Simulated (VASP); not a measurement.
Hf3Si5O16 (a cell with a defect): single point with PBE

Hf3Si5O16 (a cell with a defect):

```xyz
24
Lattice="6.6465 0.0000 0.0000 0.0000 6.6465 0.0000 0.0000 0.0000 6.0147" Properties=species:S:1:pos:R:3 pbc="T T T"
Hf    0.0018    0.0183   -0.0442
Hf    0.2288    3.3371    1.3674
Hf    3.3481   -0.0553    4.5325
Si    3.7649    2.9770    2.4622
Si   -0.2717    3.3297    4.4545
Si    3.4046    0.0130    1.5194
Si    0.0505    0.0121    2.9629
Si    3.3702    3.3336   -0.0306
O     0.0395    5.4444    1.8389
O     3.1357    1.9894    5.1354
O     0.8101    3.3759    3.2942
O     4.5961    0.0392    0.4133
O     2.1129    0.0963    0.4976
O     4.8659    3.2809    3.6607
O     0.0022    1.2552    1.8745
O     3.1912    4.6884    5.2094
O     2.3890    3.2870    1.3634
O     5.4561    0.0072    4.0556
O    -0.0736    4.5458    5.5496
O     3.4685    1.3292    2.5892
O    -0.0235    2.1153    5.5374
O     3.4149    5.4677    2.6251
O     1.2669    0.0139    4.0667
O     4.6895    3.2521    1.0791
```

```json
{"Program": "VASP 6.6.1", "Task": "single point", "Functional": "PBE", "Potentials or basis": "VASP PAW PBE potentials, release 64 (Hf_pv, Si, O)", "Cutoff": "520 eV", "k mesh": "1 × 1 × 1", "Occupations": "fermi-dirac, width 0.01 eV", "Spin": "collinear spin", "Starting moments": "[0.0, 0.0, 0.0, 0.0, 0.0, 0.0, 0.0, 0.0, 0.04, 0.18, 0.04, 0.02, 0.17, 0.05, 0.03, 0.05, 0.03, 0.04, 0.02, 0.03, 0.02, 0.12, 0.03, 0.01] μB", "Fixed moment": "1 μB", "Dipole correction": "no", "Charge": "1", "Further INCAR settings": "ALGO = Normal; EDIFF = 1e-06; NBANDS = 95; NELECT = 145.0"}
```

* Largest force: 0.616 eV/Å
* Net moment: 1.00 μB per cell
* Site moments: Hf -0.01; Si -0.00, -0.01 (each value once); O +0.04, +0.18, +0.03, +0.17, +0.05, +0.02, +0.12, +0.01 (each value once) μB
* Valence electrons inside the program's atomic spheres: Hf 8.12, 8.18, 8.16; Si 1.45, 1.61, 1.62, 1.60, 1.64; O 5.13, 5.09, 5.16, 5.17, 5.10, 5.14, 5.15, 5.19, 5.07, 5.21 (each value once)

Forces in eV/Å, atoms in the order of the input:
```
Hf   0.305 -0.017  0.118
Hf   0.000  0.115 -0.182
Hf  -0.178  0.045  0.160
Si   0.251 -0.031  0.126
Si  -0.087 -0.022 -0.109
Si  -0.226  0.053 -0.216
Si   0.004 -0.035  0.042
Si  -0.039 -0.324 -0.119
O   -0.103 -0.269  0.406
O    0.227 -0.074  0.203
O   -0.096 -0.025  0.110
O    0.312  0.024  0.531
O   -0.137 -0.095  0.530
O    0.038  0.007 -0.016
O   -0.051  0.286  0.523
O    0.005  0.268  0.252
O   -0.088  0.043  0.148
O   -0.160  0.011 -0.533
O   -0.171  0.375 -0.358
O    0.123  0.113 -0.102
O   -0.160 -0.393 -0.431
O    0.049 -0.013 -0.069
O    0.193  0.019 -0.546
O   -0.012 -0.061 -0.467
```

It took 2.2 min on 1 thread of Intel Xeon 8481C (shared host), peak memory 0.42 GiB.

Caveat: the k points lie up to 1.04 Å⁻¹ apart, too coarse for converged energies, forces and pressures; the cell carries a net charge on a neutralising background, which shifts energy and pressure; the total moment is fixed, so each spin has its own Fermi level and the state may be an excited one.
